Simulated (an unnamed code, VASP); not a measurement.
This is a calculation of WC for the unnamed code.

File input.yaml:

```yaml
crystal:
  lattice:
    - [1.64034611, -2.1180379, 0.0]
    - [1.64034611, 2.1180379, 0.0]
    - [0.0, 0.0, 4.3094211]
  atoms:
    - { symbol: W, position: [0.5, 0.5, 0.5] }
    - { symbol: C, position: [0.0, 0.0, 0.0] }
hamiltonian:
  xc: revpbe
  pseudopotentials: { kind: paw }
  dispersion: d3bj
kpoints:
  mp_grid: { grid: [10, 10, 6] }
scf:
  occupations: { method: fermi_dirac, width: 0.05 }
output:
  forces: true
  stress: true
  eigenvalues: true
relax:
  f_tol: 0.01
  max_steps: 40
  cell: { stress_tol: 0.05 }
```

Potentials or basis: unnamed-code PAW.

Run with:

```bash
$ dft run input.yaml --threads 2 --pin off --max-ram 5632MiB --backend cpu --events-out ev --progress --plain --runs-dir out
```

Question: Translate it to VASP 6.6.1. Potentials there: VASP PAW PBE potentials, release 64 (W_sv, C).

Answer: As run (the cutoff follows the program's own potentials):

INCAR

```
PREC = Accurate
ENCUT = 600
EDIFF = 1E-7
ISMEAR = -1
SIGMA = 0.05
LREAL = False
LASPH = True
NELM = 80
ALGO = Normal
ISIF = 3
LWAVE = False
LCHARG = False
GGA = RE
IVDW = 12
IBRION = 2
NSW = 60
EDIFFG = -0.01
```

Contents of KPOINTS:

```
Automatic mesh
0
Gamma
  10 10 6
```

Contents of POSCAR:

```
WC
1.0
    1.6403461100     -2.1180379000      0.0000000000
    1.6403461100      2.1180379000      0.0000000000
    0.0000000000      0.0000000000      4.3094211000
W C
1 1
Direct
    0.5000000000      0.5000000000      0.5000000000
    0.0000000000      0.0000000000      0.0000000000
```

Potentials or basis: VASP PAW PBE potentials, release 64 (W_sv, C).

The run is started by

```bash
$ cat potpaw_PBE.64/W_sv/POTCAR potpaw_PBE.64/C/POTCAR > POTCAR
$ mpirun -np 1 vasp_std > vasp.out
```

Both were run:

|  | VASP | unnamed code | unnamed code less VASP |
| --- | --- | --- | --- |
| gap on the k mesh at the Fermi level, each at its own relaxed structure (eV) | none | none | - |
| relaxed volume (Å³/atom) | 11.25 | 11.23 | -0.021 |
| relaxed cell length with the largest relative difference (Å) | 3.006 | 3.004 | -0.0020 |

VASP's potentials were made for PBE, not for revPBE. A gap of «none» marks a metal or a gap that the smearing closes.

Neither program's run includes spin-orbit coupling. Noted on VASP's run: the volume moved by over 15 %. Noted on the unnamed code's run: the volume moved by over 15 %; the plane-wave basis is chosen anew once the cell has moved, so the energies of steps on either side of that aren't comparable.

How long it took:

- unnamed code: 28 s of wall time on 2 threads of an Arm Neoverse V1, started by `dft run input.yaml --threads 2 --pin off --max-ram 5632MiB --backend cpu --events-out ev --progress --plain --runs-dir out`.

Each time is that of a single run on a host shared with other jobs, which can slow it. The unnamed code's time covers its whole relaxation, of 18 steps. The unnamed code was a development build. These times show the scale of the cost.
